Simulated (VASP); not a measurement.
# BN: single point with PBE+D3(BJ)

BN:

```
B N
1.0
     2.50942    0.00000    0.00000
    -1.25471    2.17323    0.00000
     0.00000    0.00000    6.99985
B N
2 2
Direct
  0.33333 0.66667 0.25000
  0.66667 0.33333 0.75000
  0.33333 0.66667 0.75000
  0.66667 0.33333 0.25000
```

```
Program                : VASP 6.6.1
Task                   : single point
Functional             : PBE
Dispersion             : D3(BJ)
Potentials or basis    : VASP PAW PBE potentials, release 64 (B, N)
Cutoff                 : 600 eV
k mesh                 : 12 × 12 × 4
Occupations            : gaussian, width 0.02 eV
Spin                   : no spin polarisation
Dipole correction      : no
Further INCAR settings : ALGO = Normal; EDIFF = 1e-06; NBANDS = 16
```

- Pressure: -1.2 GPa
- Band gap on the k mesh: 4.34 eV (least direct gap 4.64 eV)
- Dispersion energy per atom: -0.132 eV

Stress tensor (GPa, compression positive):
```
-1.12  0.00  0.00
 0.00 -1.12  0.00
 0.00  0.00 -1.40
```

Levels at points of the mesh, in eV from the valence-band top:
| k point | band 5 | band 6 | band 7 | band 8 | band 9 | band 10 | band 11 | band 12 |
| --- | --- | --- | --- | --- | --- | --- | --- | --- |
| (0.00, 0.00, 0.00) | -1.34 | -1.34 | -1.32 | -1.32 | 4.97 | 9.68 | 11.51 | 11.51 |
| (0.50, 0.00, 0.00) | -4.13 | -4.09 | -1.29 | -0.54 | 4.34 | 5.42 | 9.44 | 9.92 |
| (0.00, 0.00, 0.50) | -1.33 | -1.33 | -1.33 | -1.33 | 7.05 | 7.05 | 11.55 | 11.55 |
| (0.50, 0.00, 0.50) | -4.11 | -4.11 | -0.91 | -0.91 | 4.74 | 4.74 | 9.81 | 9.81 |

It took 30 s on 1 thread of Intel(R) Xeon(R) Processor (Emerald Rapids), with other jobs on the host, peak memory 0.19 GiB.

A k mesh can miss the band edges.
